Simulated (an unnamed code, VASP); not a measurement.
## One calculation of K, two programs

File INCAR:

```
SYSTEM = K
PREC = Accurate ; ENCUT = 600
EDIFF = 1E-7 ; ISMEAR = 0
SIGMA = 0.1 ; LREAL = .FALSE.
LASPH = .TRUE. ; NELM = 80
ALGO = Fast ; ISIF = 3
LWAVE = .FALSE. ; LCHARG = .FALSE.
GGA = PE ; IBRION = 2
NSW = 100 ; EDIFFG = -0.01
```

Contents of KPOINTS:

```
regular mesh
0
G
  14 14 14
  0 0 0
```

The input POSCAR:

```
K
1.0
   -4.1602502117      4.1602502117      2.2694932864
    4.1602502117     -4.1602502117      2.2694932864
    4.1602502117      4.1602502117     -2.2694932864
K
2
Direct
    0.0000000000      0.0000000000      0.0000000000
    0.7500000000      0.2500000000      0.5000000000
```

Input for the unnamed code:

```yaml
crystal:
  lattice:
    - [-4.1602502117, 4.1602502117, 2.2694932864]
    - [4.1602502117, -4.1602502117, 2.2694932864]
    - [4.1602502117, 4.1602502117, -2.2694932864]
  atoms:
    - { symbol: K, position: [0.0, 0.0, 0.0] }
    - { symbol: K, position: [0.75, 0.25, 0.5] }
basis:
  ecutwfc: 420
kpoints:
  mp_grid: { grid: [14, 14, 14] }
hamiltonian:
  xc: pbe
scf:
  occupations: { method: gaussian, width: 0.1 }
output:
  forces: true
  stress: true
  eigenvalues: true
relax:
  adjacent_minimum: "off"
  f_tol: 0.01
  max_steps: 80
  cell: { stress_tol: 0.05 }
```

Alike in both runs: task relaxation of cell and atoms; functional PBE; k mesh 14 × 14 × 14; occupations gaussian, width 0.1 eV; no spin polarisation.

```csv
,VASP,unnamed code
version,VASP 6.6.1,unnamed code
potentials or method,"VASP PAW PBE potentials, release 64 (K_sv)","scalar-relativistic, plane waves, PAW"
plane-wave cutoff (eV),600,420
valence electrons in the cell,18,18
```

VASP gave:

| Item | Value |
| --- | --- |
| gap on the k mesh at the Fermi level, each at its own relaxed structure (eV) | none |
| relaxed volume (Å³/atom) | 76.52 |
| relaxed length of the cell vector where the two differ most in proportion (Å) | 6.259 |

Task: What did the unnamed code give for the same quantities?

Result: gap on the k mesh at the Fermi level, each at its own relaxed structure (eV): none; relaxed volume (Å³/atom): 76.46; relaxed length of the cell vector where the two differ most in proportion (Å): 6.258.

A gap of «none» marks a metal or a gap that the smearing closes.
